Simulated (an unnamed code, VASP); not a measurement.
# MgS in VASP and in the unnamed code

Contents of INCAR:

```
SYSTEM = MgS
PREC = Accurate
ENCUT = 450
EDIFF = 1E-7
ISMEAR = 0
SIGMA = 0.05
LREAL = .FALSE.
LASPH = .TRUE.
NELM = 120
ALGO = Normal
ISIF = 2
LWAVE = .FALSE.
LCHARG = .FALSE.
GGA = PE
IBRION = 2
NSW = 60
EDIFFG = -0.03
GGA_COMPAT = .FALSE.
NELMIN = 4
```

The input KPOINTS:

```
regular mesh
0
G
  1 1 1
  0 0 0
```

The input POSCAR:

```
MgS
1.0
   11.1000000000      0.0000000000      0.0000000000
    0.0000000000     11.4000000000      0.0000000000
    0.0000000000      0.0000000000     11.7000000000
Mg S
4 4
Direct
    0.3842428233      0.3805323663      0.3788054167
    0.3784446803      0.6052021878      0.6098718279
    0.6359016808      0.3905507330      0.6072470436
    0.6234353518      0.6107418157      0.4032570811
    0.6116511798      0.3748674725      0.3822387105
    0.6089516929      0.6209504311      0.6111607070
    0.3855891663      0.4037750205      0.6091778126
    0.3731364334      0.6168253435      0.3855791851
```

Input for the unnamed code:

```yaml
crystal:
  lattice:
    - [11.1, 0.0, 0.0]
    - [0.0, 11.4, 0.0]
    - [0.0, 0.0, 11.7]
  atoms:
    - { symbol: Mg, position: [0.3842428233, 0.3805323663, 0.3788054167] }
    - { symbol: S, position: [0.6116511798, 0.3748674725, 0.3822387105] }
    - { symbol: Mg, position: [0.3784446803, 0.6052021878, 0.6098718279] }
    - { symbol: S, position: [0.6089516929, 0.6209504311, 0.611160707] }
    - { symbol: Mg, position: [0.6359016808, 0.390550733, 0.6072470436] }
    - { symbol: S, position: [0.3855891663, 0.4037750205, 0.6091778126] }
    - { symbol: Mg, position: [0.6234353518, 0.6107418157, 0.4032570811] }
    - { symbol: S, position: [0.3731364334, 0.6168253435, 0.3855791851] }
basis:
  ecutwfc: 420
kpoints:
  mp_grid: { grid: [1, 1, 1] }
hamiltonian:
  xc: pbe
scf:
  occupations: { method: gaussian, width: 0.05 }
output:
  forces: true
  eigenvalues: true
  populations: true
  write_density: true
  write_potential: true
  elf: true
  volumetric_format: npy
relax:
  adjacent_minimum: "off"
  f_tol: 0.03
  max_steps: 40
```

Alike in both runs: task relaxation of the atoms; functional PBE; k mesh 1 × 1 × 1; occupations gaussian, width 0.05 eV; no spin polarisation.

|  | VASP | unnamed code |
| --- | --- | --- |
| version | VASP 6.6.1 | unnamed code |
| potentials or method | VASP PAW PBE potentials, release 64 (Mg, S) | scalar-relativistic, plane waves, PAW |
| plane-wave cutoff (eV) | 450 | 420 |
| valence electrons in the cell | 32 | 64 |

```csv
,VASP,unnamed code,unnamed code less VASP
"gap on the k mesh at the Fermi level, each at its own relaxed structure (eV)",2.92,2.94,+0.013
```

VASP's potentials hold 32 valence electrons a cell and the unnamed code's 64, so a difference there can come from the potentials and not from the codes. The unnamed code's warnings: xc potential rough in thin density.

How long it took:

|  | VASP | unnamed code |
| --- | --- | --- |
| wall time | not given | 11 s |
| run on | 8 cores (one MPI rank each) | 4 threads |
| processor | Intel Xeon Platinum 8259CL (Skylake/Cascade Lake) | Arm Neoverse V1 |
| launch command | `mpirun -np 8 vasp_gam > vasp.out` | `dft run input.yaml --threads 4 --pin off --max-ram 11264MiB --backend cpu --events-out ev --progress --plain --runs-dir out` |

Each time is that of a single run on a host shared with other jobs, which can slow it. The unnamed code's time covers its whole relaxation, of 6 steps. The unnamed code was a development build. These times show the scale of the cost.
